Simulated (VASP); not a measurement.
# TiC (Fm-3m) in VASP: a series of runs

TiC is run at these levels: LDA; tasks: single point.

All numbers are computed with VASP 6.6.1; they aren't measurements. Logs are shortened: lines on timing, memory, paths and dates and some standing lists are left out, and cuts for length are marked.

**1. The cell of the first run**

Symmetry: Fm-3m, No. 225, cubic system. The conventional cell has a = 4.319 Å, b = 4.319 Å, c = 4.319 Å, α = 90.00°, β = 90.00°, γ = 90.00°. Ti (site symmetry m-3m) has 6 C at 2.16 Å within 2.9 Å. Within 2.9 Å of C (site symmetry m-3m) lie 6 Ti at 2.16 Å.

**2. Single point, LDA**

The input, INCAR:

```
SYSTEM = TiC
ALGO = Normal
EDIFF = 1E-6
ENCUT = 600
GGA_COMPAT = .FALSE.
ISIF = 2
ISMEAR = -1
LASPH = .TRUE.
LCHARG = .TRUE.
LELF = .TRUE.
LREAL = .FALSE.
LVHAR = .TRUE.
LWAVE = .FALSE.
NBANDS = 15
NELM = 120
PREC = Accurate
SIGMA = 0.25
```

The input, KPOINTS:

```
k-points
0
G
  13 13 13
  0 0 0
```

The input, POSCAR:

```
TiC
1.0
    0.0000000000      2.1593000000      2.1593000000
    2.1593000000      0.0000000000      2.1593000000
    2.1593000000      2.1593000000      0.0000000000
Ti C
1 1
Direct
    0.0000000000      0.0000000000      0.0000000000
    0.5000000000      0.5000000000      0.5000000000
```

Potentials or basis: VASP PAW LDA potentials, release 64 (Ti_sv, C).

The run is started by

```console
cat potpaw_LDA.64/Ti_sv/POTCAR potpaw_LDA.64/C/POTCAR > POTCAR
mpirun -np 1 vasp_std > vasp.out
```

OUTCAR:

```text
SYSTEM = TiC
   EDIFF = 1E-6
   ENCUT = 600
   ISIF = 2
   ISMEAR = -1
   LASPH = .TRUE.
   LREAL = .FALSE.
   NELM = 120
   PREC = Accurate

 ion  position               nearest neighbor table
   1  0.000  0.000  0.000-   2 2.16   2 2.16   2 2.16   2 2.16   2 2.16   2 2.16
   2  0.500  0.500  0.500-   1 2.16   1 2.16   1 2.16   1 2.16   1 2.16   1 2.16

  LATTYP: Found a face centered cubic cell.
 ALAT       =     4.3186000000

  Lattice vectors:

 A1 = (   0.0000000000,   2.1593000000,   2.1593000000)
 A2 = (   2.1593000000,   0.0000000000,   2.1593000000)
 A3 = (   2.1593000000,   2.1593000000,   0.0000000000)

Analysis of symmetry for initial positions (statically):
=====================================================================
 Subroutine PRICEL returns:
 Original cell was already a primitive cell.

 Routine SETGRP: Setting up the symmetry group for a
 face centered cubic supercell.

 Subroutine GETGRP returns: Found 48 space group operations
 (whereof 48 operations were pure point group operations)
 out of a pool of 48 trial point group operations.

The static configuration has the point symmetry O_h .

Analysis of symmetry for dynamics (positions and initial velocities):
=====================================================================
 Subroutine PRICEL returns:
 Original cell was already a primitive cell.

 Routine SETGRP: Setting up the symmetry group for a
 face centered cubic supercell.

 Subroutine GETGRP returns: Found 48 space group operations
 (whereof 48 operations were pure point group operations)
 out of a pool of 48 trial point group operations.

The dynamic configuration has the point symmetry O_h .

 Subroutine INISYM returns: Found 48 space group operations
 (whereof 48 operations are pure point group operations),
 and found     1 'primitive' translations

----------------------------------------------------------------------------------------

                                     Primitive cell

  volume of cell :      20.1358

  direct lattice vectors                    reciprocal lattice vectors
     0.000000000  2.159300000  2.159300000    -0.231556523  0.231556523  0.231556523
     2.159300000  0.000000000  2.159300000     0.231556523 -0.231556523  0.231556523
     2.159300000  2.159300000  0.000000000     0.231556523  0.231556523 -0.231556523

  length of vectors
     3.053711345  3.053711345  3.053711345     0.401067663  0.401067663  0.401067663

  position of ions in fractional coordinates (direct lattice)
     0.000000000  0.000000000  0.000000000
     0.500000000  0.500000000  0.500000000

  ion indices of the primitive-cell ions
   primitive index   ion index
                 1           1
                 2           2

----------------------------------------------------------------------------------------

 KPOINTS: k-points

Automatic generation of k-mesh.
 Grid dimensions read from file:
 generate k-points for:   13   13   13

 Generating k-lattice:

  Cartesian coordinates                     Fractional coordinates (reciprocal lattice)
    -0.017812040  0.017812040  0.017812040     0.076923077  0.000000000  0.000000000
     0.017812040 -0.017812040  0.017812040     0.000000000  0.076923077  0.000000000
     0.017812040  0.017812040 -0.017812040     0.000000000  0.000000000  0.076923077

  Length of vectors
     0.030851359  0.030851359  0.030851359

  Shift w.r.t. Gamma in fractional coordinates (k-lattice)
     0.000000000  0.000000000  0.000000000

 Subroutine IBZKPT returns following result:
 ===========================================

 Found     84 irreducible k-points:

 Following reciprocal coordinates:
            Coordinates               Weight
  0.000000  0.000000  0.000000      1.000000
  0.076923  0.000000  0.000000      8.000000
  0.153846  0.000000  0.000000      8.000000
  0.230769  0.000000  0.000000      8.000000
  0.307692  0.000000  0.000000      8.000000
  0.384615  0.000000  0.000000      8.000000
[... 16 lines left out ...]
  0.384615  0.153846  0.000000     24.000000
  0.461538  0.153846  0.000000     24.000000
 [... further k-points ...]
   k-points           NKPTS =     84   k-points in BZ     NKDIM =     84   number of bands    NBANDS=     15
   number of dos      NEDOS =    301   number of ions     NIONS =      2
   total plane-waves  NPLWV =  13824
   dimension x,y,z NGX =    24 NGY =   24 NGZ =   24
   dimension x,y,z NGXF=    48 NGYF=   48 NGZF=   48
   ions per type =               1   1
   NGX,Y,Z   is equivalent  to a cutoff of  13.07, 13.07, 13.07 a.u.
   NGXF,Y,Z  is equivalent  to a cutoff of  26.13, 26.13, 26.13 a.u.
 SYSTEM =  TiC
   PREC   = accura    normal or accurate (medium, high low for compatibility)
   ISTART =      0    job   : 0-new  1-cont  2-samecut
   ICHARG =      2    charge: 1-file 2-atom 10-const
   ISPIN  =      1    spin polarized calculation?
   LNONCOLLINEAR =      F non collinear calculations
   LSORBIT =      F    spin-orbit coupling
   LASPH  =      T    aspherical Exc in radial PAW
   ENCUT  =  600.0 eV  44.10 Ry    6.64 a.u.   6.10  6.10  6.10*2*pi/ulx,y,z
   NELM   =    120;   NELMIN=  2; NELMDL= -5     # of ELM steps
   EDIFF  = 0.1E-05   stopping-criterion for ELM
   LREAL  =      F    real-space projection
   EDIFFG = 0.1E-04   stopping-criterion for IOM
   NSW    =      0    number of steps for IOM
   IBRION =     -1    ionic relax: 0-MD 1-quasi-New 2-CG
   NFREE  =      0    steps in history (QN), initial steepest desc. (CG)
   ISIF   =      2    stress and relaxation
   ISYM   =      2    0-nonsym 1-usesym 2-fastsym
   POTIM  = 0.5000    time-step for ionic-motion
   TEBEG  =    0.0;   TEEND  =   0.0 temperature during run
   PSTRESS=    0.0 pullay stress
   NELECT =      16.0000    total number of electrons
   NUPDOWN=      -1.0000    fix difference up-down
   EMIN   =  10.00;   EMAX   =-10.00  energy-range for DOS
   EFERMI =   0.00;   METHOD = LEGACY
   ISMEAR =    -1;   SIGMA  =   0.25  broadening in eV -4-tet -1-fermi 0-gaus
   EFERMI_NEDOS =   21; number of points for ismear=-14 and -15
   IALGO  =     38    algorithm
   IMIX   =      4    mixing-type and parameters
     AMIX     =   0.40;   BMIX     =  1.00
     AMIX_MAG =   1.60;   BMIX_MAG =  1.00
  volume/ion in A,a.u.               =      10.07        67.94
  Fermi-wavevector in a.u.,A,eV,Ry     =   1.516323  2.865436 31.283015  2.299237
  Thomas-Fermi vector in A             =   2.625728
   LORBIT       =      0    0 simple, 1 ext, 2 COOP (PROOUT), +10 PAW based schemes
   GGA     = CA    functional components
   LHFCALC =     F    Hartree Fock is set to
   AEXX    =    0.0000 exact exchange contribution
   IVDW    =     0    specifies the selected vdW correction
   LEPSILON=     F    determine dielectric tensor
   LRPA    =     F    only Hartree local field effects (RPA)
 non-spin polarized calculation
  energy-cutoff  :      600.00
  volume of cell :       20.14
 maximum number of plane-waves:       686
   NGX = 13   NGY = 13   NGZ = 13

 number of electron      16.0000002 magnetization

 Free energy of the ion-electron system (eV)
  ---------------------------------------------------
  ext. energy  EPLUGINS =         0.00000000
  ---------------------------------------------------
  free energy    TOTEN  =       -20.55306358 eV

  energy without entropy =      -20.46907001  energy(sigma->0) =      -20.51106679

 E-fermi :   9.3139     XC(G=0): -13.0224

 val. band max:        9.3027437669   @ k =   0.4615   0.4615   0.0000
 cond. band min:       9.3700553864   @ k =   0.1538   0.1538   0.0000
 fundamental gap:      0.0673116195
 Fermi energy:         9.3138922434

 k-point     1 :       0.0000    0.0000    0.0000
  band No.  band energies     occupation
      1     -46.5020      2.00000
      2     -22.9047      2.00000
      3     -22.9047      2.00000
      4     -22.9047      2.00000
      5      -2.9172      2.00000
      6       9.9786      0.13091
      7       9.9786      0.13091
      8       9.9786      0.13091
      9      11.0293      0.00209
     10      11.0293      0.00209
     11      11.0293      0.00209
     12      11.0766      0.00173
     13      11.0766      0.00173
     14      20.0685      0.00000
     15      23.4232      0.00000

 k-point     2 :       0.0769    0.0000    0.0000
  band No.  band energies     occupation
      1     -46.4974      2.00000
      2     -22.9364      2.00000
      3     -22.9076      2.00000
      4     -22.9076      2.00000
      5      -2.7812      2.00000
      6       9.3704      0.88751
      7       9.6460      0.41883
      8       9.6460      0.41883
      9      10.3228      0.03473
     10      10.3228      0.03473
     11      11.3411      0.00060
     12      12.3132      0.00001
     13      12.3132      0.00001
     14      20.2921      0.00000
     15      23.4842      0.00000

 k-point     3 :       0.1538    0.0000    0.0000
  band No.  band energies     occupation
      1     -46.4846      2.00000
      2     -23.0235      2.00000
      3     -22.9158      2.00000
      4     -22.9158      2.00000
      5      -2.3855      2.00000
      6       8.2258      1.97457
      7       8.6782      1.85420
      8       8.6782      1.85420
      9      10.5304      0.01529
     10      10.5304      0.01529
     11      11.7311      0.00013
     12      13.6392      0.00000
     13      13.6392      0.00000
     14      20.7527      0.00000
     15      23.5027      0.00000
[... 343 lines left out ...]
 k-point    23 :       0.3846    0.1538    0.0000
  band No.  band energies     occupation
      1     -46.4314      2.00000
      2     -23.2937      2.00000
      3     -22.9912      2.00000
      4     -22.9860      2.00000
      5      -0.5832      2.00000
      6       5.1673      2.00000
      7       6.8216      1.99991
      8       7.4768      1.99871
      9      10.7194      0.00721
     10      12.1586      0.00002
     11      13.0661      0.00000
     12      15.0175      0.00000
     13      16.6220      0.00000
     14      20.7290      0.00000
     15      24.3868      0.00000

 k-point    24 :       0.4615    0.1538    0.0000
  band No.  band energies     occupation
      1     -46.4189      2.00000
      2     -23.3652      2.00000
      3     -23.0140      2.00000
      4     -22.9869      2.00000
      5       0.0615      2.00000
      6       4.4527      2.00000
      7       6.4519      1.99998
      8       6.9956      1.99981
      9      11.3237      0.00064
     10      12.3632      0.00001
     11      13.2259      0.00000
     12      15.9514      0.00000
     13      16.7433      0.00000
     14      19.9020      0.00000
     15      24.1908      0.00000

 [... further k-points ...]
[... 5 lines left out ...]
  --------------------------------------------------------------------------------------
  -------------------------------------------------------------------------------------
  Total       -1.2214607     -1.2214607     -1.2214607      0.0000000      0.0000000      0.0000000
  in kB      -97.1898981    -97.1898981    -97.1898981      0.0000000      0.0000000      0.0000000
  external PRESSURE =     -97.1898981 kB  Pullay stress =       0.0000000 kB

 VOLUME and BASIS-vectors are now :
 -----------------------------------------------------------------------------
  energy-cutoff  :      600.00
  volume of cell :       20.14
      direct lattice vectors                 reciprocal lattice vectors
     0.000000000  2.159300000  2.159300000    -0.231556523  0.231556523  0.231556523
     2.159300000  0.000000000  2.159300000     0.231556523 -0.231556523  0.231556523
     2.159300000  2.159300000  0.000000000     0.231556523  0.231556523 -0.231556523

 POSITION                                       TOTAL-FORCE (eV/Angst)
 -----------------------------------------------------------------------------------
      0.00000      0.00000      0.00000         0.000000      0.000000     -0.000000
      2.15930      2.15930      2.15930         0.000000      0.000000      0.000000
 -----------------------------------------------------------------------------------
    total drift:                                0.000000     -0.000000     -0.000000

  FREE ENERGIE OF THE ION-ELECTRON SYSTEM (eV)
  ---------------------------------------------------
  free  energy   TOTEN  =       -20.5530635765 eV

  energy  without entropy=      -20.4690700119  energy(sigma->0) =      -20.51106679
```

It took 20 s on 1 thread of Intel Xeon 8481C, shared host; peak memory 0.15 GiB.

What came out:

| Item | Value |
| --- | --- |
| Free energy | -20.5531 eV |
| Pressure | -9.7 GPa |
| Band gap on the k mesh | zero (bands 8 and 9 overlap by 1.04 eV) |

Levels at points of the mesh, in eV from the Fermi level:
| k point | band 6 | band 7 | band 8 | band 9 | band 10 | band 11 |
| --- | --- | --- | --- | --- | --- | --- |
| (0.00, 0.00, 0.00) | 0.66 | 0.66 | 0.66 | 1.72 | 1.72 | 1.72 |

Caveat: the cell stands under tension; so wide a smearing shifts energies and pressures.

**3. Single point, LDA**

The input, INCAR:

```
PREC     = Accurate       # precision mode
ENCUT    = 600            # plane-wave cutoff, eV
EDIFF    = 1E-6           # SCF threshold, eV
ISMEAR   = -1             # smearing method
SIGMA    = 0.05           # smearing width, eV
LREAL    = False          # projectors in reciprocal space
LASPH    = True           # aspherical terms in the spheres
NELM     = 120            # most SCF steps
ALGO     = Normal         # electronic algorithm
ISIF     = 2              # what is computed and relaxed
LWAVE    = False          # write WAVECAR
LCHARG   = False          # write CHGCAR
NBANDS   = 15             # bands
GGA_COMPAT= False
```

The input, KPOINTS:

```
regular mesh
0
Gamma
  13 13 13
```

POSCAR is that of step 2.

Potentials or basis: VASP PAW LDA potentials, release 64 (Ti_sv, C).

The run is started by

```console
cat potpaw_LDA.64/Ti_sv/POTCAR potpaw_LDA.64/C/POTCAR > POTCAR
mpirun -np 1 vasp_std > vasp.out
```

Run time: 19 s. Hardware: 1 thread of Intel Xeon 8481C, shared host; peak memory 0.15 GiB.

It converged, with:

```
Free energy            : -20.5178 eV
Pressure               : -10.0 GPa
Band gap on the k mesh : zero (bands 8 and 9 overlap by 1.03 eV)
```

Levels at points of the mesh, in eV from the Fermi level:
| k point | band 4 | band 5 | band 6 | band 7 | band 8 | band 9 | band 10 | band 11 | band 12 | band 13 |
| --- | --- | --- | --- | --- | --- | --- | --- | --- | --- | --- |
| (0.00, 0.00, 0.00) | -32.26 | -12.25 | 0.63 | 0.63 | 0.63 | 1.70 | 1.70 | 1.70 | 1.73 | 1.73 |

Caveat: the cell stands under tension.

**4. Single point, LDA**

The input, INCAR:

```
ALGO = Normal
EDIFF = 1E-6
ENCUT = 600
GGA_COMPAT = False
ISIF = 2
ISMEAR = -1
LASPH = True
LCHARG = True
LELF = True
LREAL = False
LVHAR = True
LWAVE = False
NBANDS = 15
NELM = 120
PREC = Accurate
SIGMA = 0.025
```

The input, KPOINTS:

```
k-points
0
Gamma
  13 13 13
```

POSCAR is that of step 3.

Potentials or basis: VASP PAW LDA potentials, release 64 (Ti_sv, C).

The run is started by

```console
cat potpaw_LDA.64/Ti_sv/POTCAR potpaw_LDA.64/C/POTCAR > POTCAR
mpirun -np 1 vasp_std > vasp.out
```

OUTCAR:

```text
EDIFF = 1E-6
   ENCUT = 600
   ISIF = 2
   ISMEAR = -1
   LASPH = True
   LREAL = False
   NELM = 120
   PREC = Accurate

 ion  position               nearest neighbor table
   1  0.000  0.000  0.000-   2 2.16   2 2.16   2 2.16   2 2.16   2 2.16   2 2.16
   2  0.500  0.500  0.500-   1 2.16   1 2.16   1 2.16   1 2.16   1 2.16   1 2.16

  LATTYP: Found a face centered cubic cell.
 ALAT       =     4.3186000000

  Lattice vectors:

 A1 = (   0.0000000000,   2.1593000000,   2.1593000000)
 A2 = (   2.1593000000,   0.0000000000,   2.1593000000)
 A3 = (   2.1593000000,   2.1593000000,   0.0000000000)

Analysis of symmetry for initial positions (statically):
=====================================================================
 Subroutine PRICEL returns:
 Original cell was already a primitive cell.

 Routine SETGRP: Setting up the symmetry group for a
 face centered cubic supercell.

 Subroutine GETGRP returns: Found 48 space group operations
 (whereof 48 operations were pure point group operations)
 out of a pool of 48 trial point group operations.

The static configuration has the point symmetry O_h .

Analysis of symmetry for dynamics (positions and initial velocities):
=====================================================================
 Subroutine PRICEL returns:
 Original cell was already a primitive cell.

[... 167 lines left out ...]
      5      -2.9117      2.00000
      6       9.9704      0.00000
      7       9.9704      0.00000
      8       9.9704      0.00000
      9      11.0390      0.00000
     10      11.0390      0.00000
     11      11.0390      0.00000
     12      11.0683      0.00000
     13      11.0683      0.00000
     14      20.0736      0.00000
[... 401 lines left out ...]
      2     -23.3772      2.00000
      3     -23.0265      2.00000
      4     -22.9994      2.00000
      5       0.0682      2.00000
      6       4.4550      2.00000
      7       6.4535      2.00000
      8       6.9973      2.00000
      9      11.3166      0.00000
     10      12.3526      0.00000
     11      13.2187      0.00000
     12      15.9490      0.00000
     13      16.7397      0.00000
     14      19.9032      0.00000
     15      24.1895      0.00000

 [... further k-points ...]
[... 5 lines left out ...]
  --------------------------------------------------------------------------------------
  -------------------------------------------------------------------------------------
  Total       -1.2606424     -1.2606424     -1.2606424      0.0000000      0.0000000     -0.0000000
  in kB     -100.3075347   -100.3075347   -100.3075347      0.0000000      0.0000000     -0.0000000
  external PRESSURE =    -100.3075347 kB  Pullay stress =       0.0000000 kB

 VOLUME and BASIS-vectors are now :
 -----------------------------------------------------------------------------
  energy-cutoff  :      600.00
  volume of cell :       20.14
      direct lattice vectors                 reciprocal lattice vectors
     0.000000000  2.159300000  2.159300000    -0.231556523  0.231556523  0.231556523
     2.159300000  0.000000000  2.159300000     0.231556523 -0.231556523  0.231556523
     2.159300000  2.159300000  0.000000000     0.231556523  0.231556523 -0.231556523

 POSITION                                       TOTAL-FORCE (eV/Angst)
 -----------------------------------------------------------------------------------
      0.00000      0.00000      0.00000         0.000000     -0.000000      0.000000
      2.15930      2.15930      2.15930        -0.000000      0.000000     -0.000000
 -----------------------------------------------------------------------------------
    total drift:                                0.000000     -0.000000     -0.000000

  FREE ENERGIE OF THE ION-ELECTRON SYSTEM (eV)
  ---------------------------------------------------
  free  energy   TOTEN  =       -20.5167065653 eV

  energy  without entropy=      -20.5158464744  energy(sigma->0) =      -20.51627652
```

stdout:

```text
POSCAR found type information on POSCAR TiC
 POSCAR found :  2 types and       2 ions
 scaLAPACK will be used
 LDA part: xc-table for (Slater(with rela. corr.)+CA(PZ))
 , standard interpolation
 POSCAR, INCAR and KPOINTS ok, starting setup
 FFT: planning ... GRIDC
 FFT: planning ... GRID_SOFT
 FFT: planning ... GRID
 WAVECAR not read
 entering main loop
```

Run time: 22 s. Hardware: 1 thread of Intel Xeon 8481C, shared host; peak memory 0.15 GiB.

What came out:

```
Free energy            : -20.5167 eV
Pressure               : -10.0 GPa
Band gap on the k mesh : zero (bands 8 and 9 overlap by 1.03 eV)
```

Caveat: the cell stands under tension.

**5. The runs side by side**

```csv
smearing,gap on the mesh (eV),pressure (GPa)
fermi-dirac 0.25 eV,none,-9.7
fermi-dirac 0.05 eV,none,-10.0
fermi-dirac 0.025 eV,none,-10.0
```

Alike in all rows: task single point; level LDA; potentials or basis VASP PAW LDA potentials, release 64 (Ti_sv, C); no spin polarisation; cell as given; k mesh 13 × 13 × 13; cutoff (eV) 600.

Caveats: the cell stands under tension; so wide a smearing shifts energies and pressures (at least some runs).

Absolute energies hang on the potentials; compare differences alone.

The gap in the log of VASP goes by the Fermi energy; the results here count the filled bands.